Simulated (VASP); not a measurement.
# BaTiO3 (Pm-3m) in VASP: single point with LDA

Aim: the single point of BaTiO3 with LDA.

All numbers are computed with VASP 6.6.1; they aren't measurements. Logs are shortened: lines on timing, memory, paths and dates and some standing lists are left out, and cuts for length are marked.

### Step 1. The cell of the first run

It takes space group Pm-3m (No. 221, cubic). The conventional cell has a = 4.059 Å, b = 4.059 Å, c = 4.059 Å, α = 90.00°, β = 90.00°, γ = 90.00°. Ba (site symmetry m-3m) has 12 O at 2.87 Å and 8 Ti at 3.51 Å within 3.8 Å. Ti (site symmetry m-3m) has 6 O at 2.03 Å within 2.7 Å. Within 2.7 Å of O (site symmetry 4/mmm) lie 2 Ti at 2.03 Å.

### Step 2. Single point, LDA

Input file INCAR:

```
PREC = Accurate
ENCUT = 1340
EDIFF = 1E-6
ISMEAR = 0
SIGMA = 0.01
LREAL = False
LASPH = True
NELM = 120
ALGO = Normal
ISIF = 2
LWAVE = False
LCHARG = True
GGA = CA
LELF = True
LVHAR = True
NBANDS = 28
GGA_COMPAT = False
```

Input file KPOINTS:

```
regular mesh
0
Gamma
  6 6 6
```

Input file POSCAR:

```
BaTiO3
1.0
    4.0587165717      0.0000000000      0.0000000000
    0.0000000000      4.0587165717      0.0000000000
    0.0000000000      0.0000000000      4.0587165717
Ba Ti O
1 1 3
Direct
    0.5000000000      0.5000000000      0.5000000000
    0.0000000000      0.0000000000      0.0000000000
    0.5000000000      0.0000000000      0.0000000000
    0.0000000000      0.5000000000      0.0000000000
    0.0000000000      0.0000000000      0.5000000000
```

Potentials or basis: VASP PAW LDA potentials, release 64 (Ba_sv, Ti_sv, O_h).

Command:

```sh
$ cat potpaw_LDA.64/Ba_sv/POTCAR potpaw_LDA.64/Ti_sv/POTCAR potpaw_LDA.64/O_h/POTCAR > POTCAR
$ mpirun -np 1 vasp_std > vasp.out
```

OUTCAR:

```text
PREC = Accurate
   ENCUT = 1340
   EDIFF = 1E-6
   ISMEAR = 0
   LREAL = False
   LASPH = True
   NELM = 120
   ISIF = 2
   GGA = CA

 ion  position               nearest neighbor table
   1  0.500  0.500  0.500-   3 2.87   4 2.87   5 2.87   3 2.87   4 2.87   3 2.87   5 2.87   3 2.87
                             4 2.87   5 2.87   4 2.87   5 2.87   2 3.51   2 3.51   2 3.51   2 3.51
   2  0.000  0.000  0.000-   3 2.03   4 2.03   5 2.03   5 2.03   4 2.03   3 2.03   1 3.51   1 3.51
                             1 3.51   1 3.51   1 3.51   1 3.51   1 3.51   1 3.51
   3  0.500  0.000  0.000-   2 2.03   2 2.03   1 2.87   1 2.87   1 2.87   1 2.87
   4  0.000  0.500  0.000-   2 2.03   2 2.03   1 2.87   1 2.87   1 2.87   1 2.87
   5  0.000  0.000  0.500-   2 2.03   2 2.03   1 2.87   1 2.87   1 2.87   1 2.87

  LATTYP: Found a simple cubic cell.
 ALAT       =     4.0587165717

  Lattice vectors:

 A1 = (   4.0587165717,   0.0000000000,   0.0000000000)
 A2 = (   0.0000000000,   4.0587165717,   0.0000000000)
 A3 = (   0.0000000000,   0.0000000000,   4.0587165717)

Analysis of symmetry for initial positions (statically):
=====================================================================
 Subroutine PRICEL returns:
 Original cell was already a primitive cell.

 Routine SETGRP: Setting up the symmetry group for a
 simple cubic supercell.

 Subroutine GETGRP returns: Found 48 space group operations
 (whereof 48 operations were pure point group operations)
 out of a pool of 48 trial point group operations.

The static configuration has the point symmetry O_h .

Analysis of symmetry for dynamics (positions and initial velocities):
=====================================================================
 Subroutine PRICEL returns:
 Original cell was already a primitive cell.

 Routine SETGRP: Setting up the symmetry group for a
 simple cubic supercell.

 Subroutine GETGRP returns: Found 48 space group operations
 (whereof 48 operations were pure point group operations)
 out of a pool of 48 trial point group operations.

The dynamic configuration has the point symmetry O_h .

 Subroutine INISYM returns: Found 48 space group operations
 (whereof 48 operations are pure point group operations),
 and found     1 'primitive' translations

----------------------------------------------------------------------------------------

                                     Primitive cell

  volume of cell :      66.8600

  direct lattice vectors                    reciprocal lattice vectors
     4.058716572  0.000000000  0.000000000     0.246383304  0.000000000  0.000000000
[... 91 lines left out ...]
   IBRION =     -1    ionic relax: 0-MD 1-quasi-New 2-CG
   NFREE  =      0    steps in history (QN), initial steepest desc. (CG)
   ISIF   =      2    stress and relaxation
   ISYM   =      2    0-nonsym 1-usesym 2-fastsym
   POTIM  = 0.5000    time-step for ionic-motion
   TEBEG  =    0.0;   TEEND  =   0.0 temperature during run
   PSTRESS=    0.0 pullay stress
   NELECT =      40.0000    total number of electrons
   NUPDOWN=      -1.0000    fix difference up-down
   EMIN   =  10.00;   EMAX   =-10.00  energy-range for DOS
   EFERMI =   0.00;   METHOD = LEGACY
   ISMEAR =     0;   SIGMA  =   0.01  broadening in eV -4-tet -1-fermi 0-gaus
   EFERMI_NEDOS =   21; number of points for ismear=-14 and -15
   IALGO  =     38    algorithm
   IMIX   =      4    mixing-type and parameters
     AMIX     =   0.40;   BMIX     =  1.00
     AMIX_MAG =   1.60;   BMIX_MAG =  1.00
  volume/ion in A,a.u.               =      13.37        90.24
  Fermi-wavevector in a.u.,A,eV,Ry     =   1.379450  2.606783 25.890302  1.902884
  Thomas-Fermi vector in A             =   2.504419
   LORBIT       =      0    0 simple, 1 ext, 2 COOP (PROOUT), +10 PAW based schemes
   GGA     = CA    functional components
   LHFCALC =     F    Hartree Fock is set to
   AEXX    =    0.0000 exact exchange contribution
   IVDW    =     0    specifies the selected vdW correction
   LEPSILON=     F    determine dielectric tensor
   LRPA    =     F    only Hartree local field effects (RPA)
 non-spin polarized calculation
 Gauss-broadening in eV      SIGMA  =   0.01
  energy-cutoff  :     1340.00
  volume of cell :       66.86
 maximum number of plane-waves:      7568
   NGX = 25   NGY = 25   NGZ = 25

 number of electron      39.9999997 magnetization

 Free energy of the ion-electron system (eV)
  ---------------------------------------------------
  ext. energy  EPLUGINS =         0.00000000
  ---------------------------------------------------
  free energy    TOTEN  =       -43.96095363 eV

  energy without entropy =      -43.96095363  energy(sigma->0) =      -43.96095363

 E-fermi :   3.6844     XC(G=0): -11.5294

 val. band max:        3.5451841121   @ k =   0.5000   0.5000   0.5000
 cond. band min:       5.1271647561   @ k =   0.0000   0.0000   0.0000
 fundamental gap:      1.5819806440
 Fermi energy:         3.6844399063

 k-point     1 :       0.0000    0.0000    0.0000
  band No.  band energies     occupation
      1     -52.5092      2.00000
      2     -29.1003      2.00000
      3     -29.1003      2.00000
      4     -29.1003      2.00000
      5     -21.2035      2.00000
      6     -12.9317      2.00000
[... 609 lines left out ...]
     27      10.8063      0.00000
     28      10.8063      0.00000

------------------------ aborting loop because EDIFF is reached ----------------------------------------

  FORCE on cell =-STRESS in cart. coord.  units (eV):
  Direction    XX          YY          ZZ          XY          YZ          ZX
  --------------------------------------------------------------------------------------
  -------------------------------------------------------------------------------------
  Total       -5.4678073     -5.4678073     -5.4678073      0.0000000     -0.0000000      0.0000000
  in kB     -131.0260382   -131.0260382   -131.0260382      0.0000000     -0.0000000      0.0000000
  external PRESSURE =    -131.0260382 kB  Pullay stress =       0.0000000 kB

 VOLUME and BASIS-vectors are now :
 -----------------------------------------------------------------------------
  energy-cutoff  :     1340.00
  volume of cell :       66.86
      direct lattice vectors                 reciprocal lattice vectors
     4.058716572  0.000000000  0.000000000     0.246383304  0.000000000  0.000000000
     0.000000000  4.058716572  0.000000000     0.000000000  0.246383304  0.000000000
     0.000000000  0.000000000  4.058716572     0.000000000  0.000000000  0.246383304

 POSITION                                       TOTAL-FORCE (eV/Angst)
 -----------------------------------------------------------------------------------
      2.02936      2.02936      2.02936         0.000000      0.000000      0.000000
      0.00000      0.00000      0.00000         0.000000      0.000000      0.000000
      2.02936      0.00000      0.00000         0.000000      0.000000      0.000000
      0.00000      2.02936      0.00000         0.000000      0.000000      0.000000
      0.00000      0.00000      2.02936         0.000000      0.000000      0.000000
 -----------------------------------------------------------------------------------
    total drift:                                0.000000      0.000000      0.000000

  FREE ENERGIE OF THE ION-ELECTRON SYSTEM (eV)
  ---------------------------------------------------
  free  energy   TOTEN  =       -43.9609536323 eV

  energy  without entropy=      -43.9609536323  energy(sigma->0) =      -43.96095363
```

OSZICAR:

```text
N       E                     dE             d eps       ncg     rms          rms(c)
DAV:   1     0.642141460909E+03    0.64214E+03   -0.34665E+04  1120   0.305E+03
DAV:   2     0.672511248785E+02   -0.57489E+03   -0.55166E+03  1148   0.609E+02
DAV:   3    -0.464301266508E+02   -0.11368E+03   -0.10491E+03  1656   0.204E+02
DAV:   4    -0.545528367678E+02   -0.81227E+01   -0.80938E+01  1480   0.521E+01
DAV:   5    -0.548139673906E+02   -0.26113E+00   -0.26094E+00  1708   0.928E+00    0.219E+01
DAV:   6    -0.444383957523E+02    0.10376E+02   -0.56910E+01  1648   0.633E+01    0.104E+01
DAV:   7    -0.442473184327E+02    0.19108E+00   -0.11937E+01  1492   0.242E+01    0.643E+00
DAV:   8    -0.440428309314E+02    0.20449E+00   -0.74226E-01  1324   0.659E+00    0.391E+00
DAV:   9    -0.440136106191E+02    0.29220E-01   -0.64718E-01  1604   0.701E+00    0.210E+00
DAV:  10    -0.439707302342E+02    0.42880E-01   -0.32256E-01  1380   0.509E+00    0.797E-01
DAV:  11    -0.439621812030E+02    0.85490E-02   -0.44593E-02  1452   0.135E+00    0.374E-01
DAV:  12    -0.439612110411E+02    0.97016E-03   -0.95741E-03  1284   0.932E-01    0.134E-01
DAV:  13    -0.439610157537E+02    0.19529E-03   -0.88645E-04  1552   0.254E-01    0.595E-02
DAV:  14    -0.439609557017E+02    0.60052E-04   -0.13649E-04  1568   0.105E-01    0.135E-02
DAV:  15    -0.439609542436E+02    0.14581E-05   -0.15918E-05  1588   0.261E-02    0.678E-03
DAV:  16    -0.439609536323E+02    0.61126E-06   -0.33696E-06  1112   0.170E-02
   1 F= -.43960954E+02 E0= -.43960954E+02  d E =-.473086E-88
```

Run time: 2 min. Hardware: 1 thread of AMD EPYC 7R13 (Zen 3), shared host; peak memory 0.35 GiB.

Results:

```
Free energy            : -43.9610 eV
Pressure               : -13.1 GPa
Band gap on the k mesh : 1.58 eV (least direct gap 1.76 eV)
```

Caveat: the cell stands under tension; spin-orbit coupling is left out, which moves the levels of the heavy elements.
